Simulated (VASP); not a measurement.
# CaO (Fm-3m) in VASP: notebook

Runs on CaO. Level: PBEsol. Tasks: elastic constants.

Program: VASP 6.6.1. These are calculated values, not measurements. Logs are shortened: lines on timing, memory, paths and dates and some standing lists are left out, and cuts for length are marked.

**1. The cell of the first run**

It takes space group Fm-3m (No. 225, cubic). The conventional cell has a = 4.605 Å, b = 4.605 Å, c = 4.605 Å, α = 90.00°, β = 90.00°, γ = 90.00°. Ca (site symmetry m-3m) has 6 O at 2.30 Å within 3.0 Å. O (site symmetry m-3m) has 6 Ca at 2.30 Å within 3.0 Å.

**2. Elastic constants, PBEsol**

INCAR reads:

```
ALGO = Normal
EDIFF = 1E-8
ENCUT = 600
GGA = PS
IBRION = 6
ISIF = 3
ISMEAR = 0
LASPH = True
LCHARG = False
LREAL = False
LWAVE = False
NELM = 80
NFREE = 2
NSW = 1
POTIM = 0.015
PREC = Accurate
SIGMA = 0.01
```

KPOINTS reads:

```
k-points
0
Gamma
  10 10 10
```

POSCAR reads:

```
CaO
1.0
    0.0000000000      2.3027288302      2.3027288302
    2.3027288302      0.0000000000      2.3027288302
    2.3027288302      2.3027288302      0.0000000000
Ca O
1 1
Direct
    0.0000000000      0.0000000000      0.0000000000
    0.5000000000      0.5000000000      0.5000000000
```

Potentials or basis: VASP PAW PBE potentials, release 64 (Ca_sv, O).

Started as:

```
$ cat potpaw_PBE.64/Ca_sv/POTCAR potpaw_PBE.64/O/POTCAR > POTCAR
$ mpirun -np 1 vasp_std > vasp.out
```

OUTCAR:

```text
EDIFF = 1E-8
   ENCUT = 600
   GGA = PS
   IBRION = 6
   ISIF = 3
   ISMEAR = 0
   LASPH = True
   LREAL = False
   NELM = 80
   NFREE = 2
   NSW = 1
   POTIM = 0.015
   PREC = Accurate

 ion  position               nearest neighbor table
   1  0.000  0.000  0.000-   2 2.30   2 2.30   2 2.30   2 2.30   2 2.30   2 2.30
   2  0.500  0.500  0.500-   1 2.30   1 2.30   1 2.30   1 2.30   1 2.30   1 2.30

  LATTYP: Found a face centered cubic cell.
 ALAT       =     4.6054576604

  Lattice vectors:

 A1 = (   0.0000000000,   2.3027288302,   2.3027288302)
 A2 = (   2.3027288302,   0.0000000000,   2.3027288302)
 A3 = (   2.3027288302,   2.3027288302,   0.0000000000)

Analysis of symmetry for initial positions (statically):
=====================================================================
 Subroutine PRICEL returns:
 Original cell was already a primitive cell.

 Routine SETGRP: Setting up the symmetry group for a
 face centered cubic supercell.

 Subroutine GETGRP returns: Found 48 space group operations
 (whereof 48 operations were pure point group operations)
 out of a pool of 48 trial point group operations.

The static configuration has the point symmetry O_h .

Analysis of symmetry for dynamics (positions and initial velocities):
=====================================================================
 Subroutine PRICEL returns:
 Original cell was already a primitive cell.

 Routine SETGRP: Setting up the symmetry group for a
 face centered cubic supercell.

 Subroutine GETGRP returns: Found 48 space group operations
 (whereof 48 operations were pure point group operations)
 out of a pool of 48 trial point group operations.

The dynamic configuration has the point symmetry O_h .

 Subroutine INISYM returns: Found 48 space group operations
 (whereof 48 operations are pure point group operations),
 and found     1 'primitive' translations

----------------------------------------------------------------------------------------

                                     Primitive cell

  volume of cell :      24.4207

  direct lattice vectors                    reciprocal lattice vectors
     0.000000000  2.302728830  2.302728830    -0.217133687  0.217133687  0.217133687
     2.302728830  0.000000000  2.302728830     0.217133687 -0.217133687  0.217133687
     2.302728830  2.302728830  0.000000000     0.217133687  0.217133687 -0.217133687

  length of vectors
     3.256550342  3.256550342  3.256550342     0.376086577  0.376086577  0.376086577

  position of ions in fractional coordinates (direct lattice)
     0.000000000  0.000000000  0.000000000
     0.500000000  0.500000000  0.500000000

  ion indices of the primitive-cell ions
   primitive index   ion index
                 1           1
                 2           2

----------------------------------------------------------------------------------------

 KPOINTS: k-points

Automatic generation of k-mesh.
 Grid dimensions read from file:
 generate k-points for:   10   10   10

 Generating k-lattice:
[... 111 lines left out ...]

  energy without entropy =      -13.28299158  energy(sigma->0) =      -13.28299158

------------------------ aborting loop because EDIFF is reached ----------------------------------------

  FORCE on cell =-STRESS in cart. coord.  units (eV):
  Direction    XX          YY          ZZ          XY          YZ          ZX
  --------------------------------------------------------------------------------------
  -------------------------------------------------------------------------------------
  Total        2.4275741      2.4275741      2.4275741     -0.0000000     -0.0000000      0.0000000
  in kB      159.2665948    159.2665948    159.2665948     -0.0000000     -0.0000000      0.0000000
  external PRESSURE =     159.2665948 kB  Pullay stress =       0.0000000 kB
[... 89 lines left out ...]
  FREE ENERGIE OF THE ION-ELECTRON SYSTEM (eV)
  ---------------------------------------------------
  free  energy   TOTEN  =       -13.2396840660 eV

  energy  without entropy=      -13.2396840660  energy(sigma->0) =      -13.23968407

[... ionic steps 4 to 14 ...]

--------------------------------------- Ionic step       15  -------------------------------------------

 number of electron      16.0000003 magnetization

------------------------ aborting loop because EDIFF is reached ----------------------------------------
[... 67 lines left out ...]
--------------------------------------- Ionic step       17  -------------------------------------------

 number of electron      16.0000002 magnetization

 Free energy of the ion-electron system (eV)
  ---------------------------------------------------
  ext. energy  EPLUGINS =         0.00000000
  ---------------------------------------------------
  free energy    TOTEN  =       -13.28239504 eV

  energy without entropy =      -13.28239504  energy(sigma->0) =      -13.28239504

 E-fermi :   3.1615     XC(G=0): -11.3893

 val. band max:        2.9746249505   @ k =   0.0000   0.0000   0.0000
 cond. band min:       6.4096624669   @ k =   0.0000   0.5000   0.5000
 fundamental gap:      3.4350375164
 Fermi energy:         3.1615062196

 k-point     1 :       0.0000    0.0000    0.0000
  band No.  band energies     occupation
      1     -33.9331      2.00000
      2     -14.6497      2.00000
      3     -14.6491      2.00000
      4     -14.6491      2.00000
      5     -12.7207      2.00000
      6       2.9745      2.00000
      7       2.9745      2.00000
      8       2.9746      2.00000
      9       8.6481      0.00000
     10       9.4427      0.00000
     11       9.4439      0.00000
     12       9.4439      0.00000
[... 331 lines left out ...]
 k-point    24 :       0.4000    0.3000    0.0000
  band No.  band energies     occupation
      1     -33.7364      2.00000
      2     -15.7509      2.00000
      3     -14.9674      2.00000
      4     -14.9203      2.00000
      5     -11.9467      2.00000
      6       1.1830      2.00000
      7       2.3884      2.00000
      8       2.5036      2.00000
      9       7.1963      0.00000
     10      11.5855      0.00000
     11      12.5025      0.00000
     12      12.6722      0.00000

 [... further k-points ...]

------------------------ aborting loop because EDIFF is reached ----------------------------------------

  FORCE on cell =-STRESS in cart. coord.  units (eV):
  Direction    XX          YY          ZZ          XY          YZ          ZX
  --------------------------------------------------------------------------------------
  -------------------------------------------------------------------------------------
  Total        2.4357579      2.4264214      2.4264214      0.0000000      0.0000000      0.0000000
  in kB      159.8035077    159.1909644    159.1909644      0.0000000      0.0000000      0.0000000
  external PRESSURE =     159.3951455 kB  Pullay stress =       0.0000000 kB
[... 17 lines left out ...]
  FREE ENERGIE OF THE ION-ELECTRON SYSTEM (eV)
  ---------------------------------------------------
  free  energy   TOTEN  =       -13.2823950417 eV

  energy  without entropy=      -13.2823950417  energy(sigma->0) =      -13.28239504

 INTERNAL STRAIN TENSORS FROM STRAINED CELLS
 ============================================

 INTERNAL STRAIN TENSOR FOR ION    1 for displacements in x,y,z  (eV/Angst):
          X           Y           Z          XY          YZ          ZX
  --------------------------------------------------------------------------------
  x    -0.00000     0.00000     0.00000     0.00000    -0.00000     0.00000
  y     0.00000     0.00000     0.00000     0.00000     0.00000     0.00000
  z    -0.00000     0.00000     0.00000     0.00000    -0.00000     0.00000

 INTERNAL STRAIN TENSORS FROM DISPLACED ATOMS
 ============================================

 INTERNAL STRAIN TENSOR FOR ION    1 for displacements in x,y,z  (eV/Angst):
          X           Y           Z          XY          YZ          ZX
  --------------------------------------------------------------------------------
  x     0.00000     0.00000     0.00000     0.00000     0.00000     0.00000
  y     0.00000     0.00000     0.00000     0.00000     0.00000     0.00000
  z     0.00000     0.00000     0.00000     0.00000     0.00000     0.00000

 INTERNAL STRAIN TENSOR FOR ION    2 for displacements in x,y,z  (eV/Angst):
          X           Y           Z          XY          YZ          ZX
  --------------------------------------------------------------------------------
  x     0.00000     0.00000     0.00000     0.00000     0.00000     0.00000
  y     0.00000     0.00000     0.00000     0.00000     0.00000     0.00000
  z     0.00000     0.00000     0.00000     0.00000     0.00000     0.00000

 Eigenvectors and eigenvalues of the dynamical matrix
 ----------------------------------------------------

   1 f  =   10.639988 THz    66.853018 2PiTHz  354.911809 cm-1    44.003436 meV
             X         Y         Z           dx          dy          dz
      0.000000  0.000000  0.000000     0.533999    0.000000    0.000000
      2.302729  2.302729  2.302729    -0.845485   -0.000000    0.000000
[... 21 lines left out ...]
   6 f/i=    0.001913 THz     0.012017 2PiTHz    0.063795 cm-1     0.007910 meV
             X         Y         Z           dx          dy          dz
      0.000000  0.000000  0.000000    -0.020881   -0.670757    0.514291
      2.302729  2.302729  2.302729    -0.013188   -0.423642    0.324820

--------------------------------------------------------------------------------------------------------

 ELASTIC MODULI CONTR FROM IONIC RELAXATION (kBar)
 Direction    XX          YY          ZZ          XY          YZ          ZX
 --------------------------------------------------------------------------------
 XX           0.0000      0.0000      0.0000      0.0000      0.0000      0.0000
 YY           0.0000      0.0000      0.0000      0.0000      0.0000      0.0000
 ZZ           0.0000      0.0000      0.0000      0.0000      0.0000      0.0000
 XY           0.0000      0.0000      0.0000      0.0000      0.0000      0.0000
 YZ           0.0000      0.0000      0.0000      0.0000      0.0000      0.0000
 ZX           0.0000      0.0000      0.0000      0.0000      0.0000      0.0000
 --------------------------------------------------------------------------------

 TOTAL ELASTIC MODULI (kBar)
 Direction    XX          YY          ZZ          XY          YZ          ZX
 --------------------------------------------------------------------------------
 XX        3652.7535    662.1607    662.1607      0.0000      0.0000      0.0000
 YY         662.1607   3652.7535    662.1607      0.0000     -0.0000      0.0000
 ZZ         662.1607    662.1607   3652.7535      0.0000     -0.0000      0.0000
 XY           0.0000      0.0000      0.0000    760.7054      0.0000      0.0000
 YZ           0.0000     -0.0000     -0.0000      0.0000    760.7054      0.0000
 ZX           0.0000      0.0000      0.0000      0.0000      0.0000    760.7054
 --------------------------------------------------------------------------------
```

Wall time 19 min (1 thread of AMD EPYC 7R43 (Zen 3), shared host); peak memory 0.27 GiB.

What came out:

```yaml
Elastic_constants_C11_C12_C44: 381, 82, 76 GPa
Voigt_bulk_modulus: 182 GPa
Highest_phonon_frequency_at_Γ_LO-TO_splitting_left_out: 355 cm⁻¹
```

Phonon frequencies in cm⁻¹ (negative: imaginary):
| q point | frequencies |
| --- | --- |
| (0.000, 0.000, 0.000) | 0 0 0 355 355 355 |

Elastic tensor in Voigt notation (GPa, in the Cartesian axes of the cell as first typed):
```
381  82  82   0   0   0
 82 381  82   0   0   0
 82  82 381   0   0   0
  0   0   0  76   0   0
  0   0   0   0  76   0
  0   0   0   0   0  76
```

Clamped-ion elastic tensor (GPa):
```
381  82  82   0   0   0
 82 381  82   0   0   0
 82  82 381   0   0   0
  0   0   0  76   0   0
  0   0   0   0  76   0
  0   0   0   0   0  76
```

On the elastic constants: the cell is under a pressure of 15.9 GPa, the mean of the first three numbers on OUTCAR's first "in kB" line. With IBRION = 6, VASP's tables follow a convention in which the nine constants of the upper-left block (C11, C12, …, C33) lack the cell's pressure, while stability, moduli and sound speeds follow from the slopes of stress against strain, which include it. So 15.9 GPa was added to those nine, and the others, such as C44, are unchanged. That makes C11 381 GPa in place of 365, and the Voigt bulk modulus 182 GPa in place of 166. The table in the OUTCAR excerpt is as VASP printed it.

Caveat: the cell is under stress, which shifts elastic constants; the PAW data sets were made with another functional, which shifts forces and pressure a little.

**3. Elastic constants, PBEsol**

This run uses another cell than the first one, of 12.58 Å³/atom.

INCAR reads:

```
SYSTEM = CaO
  PREC = Accurate
  ENCUT = 600
  EDIFF = 1E-8
  ISMEAR = 0
  SIGMA = 0.01
  LREAL = .FALSE.
  LASPH = .TRUE.
  NELM = 60
  ALGO = Normal
  ISIF = 3
  LWAVE = .FALSE.
  LCHARG = .TRUE.
  GGA = PS
  IBRION = 6
  NFREE = 2
  POTIM = 0.015
  NSW = 1
```

KPOINTS reads:

```
Automatic mesh
0
G
  10 10 10
  0 0 0
```

POSCAR reads:

```
CaO
1.0
    0.0000000000      2.3257500318      2.3257500318
    2.3257500318      0.0000000000      2.3257500318
    2.3257500318      2.3257500318      0.0000000000
Ca O
1 1
Direct
    0.0000000000      0.0000000000      0.0000000000
    0.5000000000      0.5000000000      0.5000000000
```

Potentials or basis: VASP PAW PBE potentials, release 64 (Ca_sv, O).

Started as:

```
$ cat potpaw_PBE.64/Ca_sv/POTCAR potpaw_PBE.64/O/POTCAR > POTCAR
$ mpirun -np 1 vasp_std > vasp.out
```

Wall time 20 min (1 thread of AMD EPYC 7R43 (Zen 3), shared host); peak memory 0.27 GiB.

The run converged. Its results:

```yaml
Elastic_constants_C11_C12_C44: 334, 75, 77 GPa
Voigt_bulk_modulus: 161 GPa
Highest_phonon_frequency_at_Γ_LO-TO_splitting_left_out: 333 cm⁻¹
```

Phonon frequencies in cm⁻¹ (negative: imaginary):
| q point | frequencies |
| --- | --- |
| (0.000, 0.000, 0.000) | 0 0 0 333 333 333 |

Elastic tensor in Voigt notation (GPa, in the Cartesian axes of the cell as first typed):
```
334  75  75   0   0   0
 75 334  75   0   0   0
 75  75 334   0   0   0
  0   0   0  77   0   0
  0   0   0   0  77   0
  0   0   0   0   0  77
```

Clamped-ion elastic tensor (GPa):
```
334  75  75   0   0   0
 75 334  75   0   0   0
 75  75 334   0   0   0
  0   0   0  77   0   0
  0   0   0   0  77   0
  0   0   0   0   0  77
```

On the elastic constants: here the cell is under a pressure of 10.8 GPa, so 10.8 GPa was added to the nine constants of the upper-left block (C11, C12, …, C33). That makes C11 334 GPa in place of 323, and the Voigt bulk modulus 161 GPa in place of 150.

Caveat: the cell is under stress, which shifts elastic constants; the PAW data sets were made with another functional, which shifts forces and pressure a little.

**4. Elastic constants, PBEsol**

This run uses another cell than the first one, of 12.83 Å³/atom.

INCAR, as its differences from that of step 3:

```diff
@@ -14,2 +14,3 @@
   GGA = PS
+  NBANDS = 15
   IBRION = 6
```

KPOINTS reads:

```
regular mesh
0
G
  10 10 10
  0 0 0
```

POSCAR reads:

```
CaO
1.0
    0.0000000000      2.3411606782      2.3411606782
    2.3411606782      0.0000000000      2.3411606782
    2.3411606782      2.3411606782      0.0000000000
Ca O
1 1
Direct
    0.0000000000      0.0000000000      0.0000000000
    0.5000000000      0.5000000000      0.5000000000
```

Started as:

```
$ cat potpaw_PBE.64/Ca_sv/POTCAR potpaw_PBE.64/O/POTCAR > POTCAR
$ mpirun -np 1 vasp_std > vasp.out
```

It took 21 min on 1 thread of AMD EPYC 7R43 (Zen 3), shared host; peak memory 0.31 GiB.

The run converged. Its results:

- Elastic constants C11, C12, C44: 305, 70, 77 GPa
- Voigt bulk modulus: 149 GPa
- Highest phonon frequency at Γ, LO-TO splitting left out: 319 cm⁻¹

Phonon frequencies in cm⁻¹ (negative: imaginary):
```tsv
q point	frequencies
(0.000, 0.000, 0.000)	0 0 0 319 319 319
```

Elastic tensor in Voigt notation (GPa, in the Cartesian axes of the cell as first typed):
```
305  70  70   0   0   0
 70 305  70   0   0   0
 70  70 305   0   0   0
  0   0   0  77   0   0
  0   0   0   0  77   0
  0   0   0   0   0  77
```

Clamped-ion elastic tensor (GPa):
```
305  70  70   0   0   0
 70 305  70   0   0   0
 70  70 305   0   0   0
  0   0   0  77   0   0
  0   0   0   0  77   0
  0   0   0   0   0  77
```

On the elastic constants: here the cell is under a pressure of 7.7 GPa, so 7.7 GPa was added to the nine constants of the upper-left block (C11, C12, …, C33). That makes C11 305 GPa in place of 297, and the Voigt bulk modulus 149 GPa in place of 141.

Caveat: the cell is under stress, which shifts elastic constants; the PAW data sets were made with another functional, which shifts forces and pressure a little.

**5. Elastic constants, PBEsol**

This run uses another cell than the first one, of 13.11 Å³/atom.

INCAR reads:

```
SYSTEM = CaO
PREC = Accurate ; ENCUT = 600
EDIFF = 1E-8 ; ISMEAR = 0
SIGMA = 0.01 ; LREAL = .FALSE.
LASPH = .TRUE. ; NELM = 100
ALGO = Normal ; ISIF = 3
LWAVE = .FALSE. ; LCHARG = .FALSE.
GGA = PS ; IBRION = 6
NFREE = 2 ; POTIM = 0.015
NSW = 1
```

KPOINTS is that of step 4.

POSCAR reads:

```
CaO
1.0
    0.0000000000      2.3580826148      2.3580826148
    2.3580826148      0.0000000000      2.3580826148
    2.3580826148      2.3580826148      0.0000000000
Ca O
1 1
Direct
    0.0000000000      0.0000000000      0.0000000000
    0.5000000000      0.5000000000      0.5000000000
```

Started as:

```
$ cat potpaw_PBE.64/Ca_sv/POTCAR potpaw_PBE.64/O/POTCAR > POTCAR
$ mpirun -np 1 vasp_std > vasp.out
```

Wall time 18 min (1 thread of AMD EPYC 7R43 (Zen 3), shared host); peak memory 0.29 GiB.

Results (log left out):

| Item | Value |
| --- | --- |
| Elastic constants C11, C12, C44 | 276, 65, 77 GPa |
| Voigt bulk modulus | 136 GPa |
| Highest phonon frequency at Γ, LO-TO splitting left out | 303 cm⁻¹ |

Phonon frequencies in cm⁻¹ (negative: imaginary):
| q point | frequencies |
| --- | --- |
| (0.000, 0.000, 0.000) | 0 0 0 303 303 303 |

Elastic tensor in Voigt notation (GPa, in the Cartesian axes of the cell as first typed):
```
276  65  65   0   0   0
 65 276  65   0   0   0
 65  65 276   0   0   0
  0   0   0  77   0   0
  0   0   0   0  77   0
  0   0   0   0   0  77
```

Clamped-ion elastic tensor (GPa):
```
276  65  65   0   0   0
 65 276  65   0   0   0
 65  65 276   0   0   0
  0   0   0  77   0   0
  0   0   0   0  77   0
  0   0   0   0   0  77
```

On the elastic constants: here the cell is under a pressure of 4.7 GPa, so 4.7 GPa was added to the nine constants of the upper-left block (C11, C12, …, C33). That makes C11 276 GPa in place of 271, and the Voigt bulk modulus 136 GPa in place of 131.

Caveat: the cell is under stress, which shifts elastic constants; the PAW data sets were made with another functional, which shifts forces and pressure a little.
